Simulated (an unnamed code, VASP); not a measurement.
One calculation of Cd, two programs

File INCAR:

```
PREC = Accurate ; ENCUT = 520
EDIFF = 1E-7 ; ISMEAR = -1
SIGMA = 0.05 ; LREAL = False
LASPH = True ; NELM = 100
ALGO = Normal ; ISIF = 2
LWAVE = False ; LCHARG = True
GGA = PS ; LELF = True
LVHAR = True ; NBANDS = 19
```

KPOINTS

```
regular mesh
0
Gamma
  14 14 7
```

POSCAR

```
Cd
1.0
    2.9588794728      0.0000000000      0.0000000000
   -1.4794397363      2.5624647901      0.0000000000
    0.0000000000      0.0000000000      5.5799465150
Cd
2
Direct
    0.3333333333      0.6666666667      0.2500000000
    0.6666666667      0.3333333333      0.7500000000
```

Input for the unnamed code:

```yaml
crystal:
  lattice:
    - [2.9588794728, 0.0, 0.0]
    - [-1.4794397363, 2.5624647901, 0.0]
    - [0.0, 0.0, 5.579946515]
  atoms:
    - { symbol: Cd, position: [0.3333333333, 0.6666666667, 0.25] }
    - { symbol: Cd, position: [0.6666666667, 0.3333333333, 0.75] }
kpoints:
  mp_grid: { grid: [14, 14, 7] }
  band_path:
    path:
      - [0.0, 0.0, 0.0]
      - [0.5, 0.0, 0.0]
      - [0.3333333333, 0.3333333333, 0.0]
      - [0.0, 0.0, 0.0]
      - [0.0, 0.0, 0.5]
      - [0.5, 0.0, 0.5]
      - [0.3333333333, 0.3333333333, 0.5]
      - [0.0, 0.0, 0.5]
      - [0.5, 0.0, 0.5]
    npoints: 5
scf:
  occupations: { method: fermi_dirac, width: 0.05 }
hamiltonian:
  xc: pbesol
  pseudopotentials: { kind: all_electron, lapw: { basis_error: 0.00025 } }
output:
  forces: true
  stress: true
  eigenvalues: true
```

Change from the starting cell: volume scaled by 0.98.

Alike in both runs: task single point; functional PBEsol; k mesh 14 × 14 × 7; occupations fermi-dirac, width 0.05 eV; no spin polarisation.

|  | VASP | unnamed code |
| --- | --- | --- |
| version | VASP 6.6.1 | unnamed code |
| potentials or method | VASP PAW PBE potentials, release 64 (Cd), cutoff 520 eV | all-electron LAPW, scalar-relativistic |

VASP gave:

```
pressure (GPa)                                                : 0.1
traceless stress, the component that is largest in VASP (GPa) : -0.69
```

What did the unnamed code give for the same quantities?

Pressure (GPa): -0.3; traceless stress, the component that is largest in VASP (GPa): -0.53.

VASP's potentials were made for PBE, not for PBEsol. The unnamed code ran all-electron here, and VASP with PAW potentials.

Run times:

|  | unnamed code | VASP |
| --- | --- | --- |
| wall time | 13 s | not given |
| run on | 1 thread | 1 core |
| processor | Intel Xeon 6975P-C (Granite Rapids) | Intel Xeon 6975P-C (Granite Rapids) |
| launch command | `dft run input.yaml --threads 1 --pin off --max-ram 3072MiB --backend cpu --events-out ev --progress --plain --runs-dir out` | `mpirun -np 1 vasp_std > vasp.out` |

Each time is that of a single run on a shared host, so it is rough. A run may also have computed things that aren't shown. The unnamed code was a development build. These times show the scale of the cost.
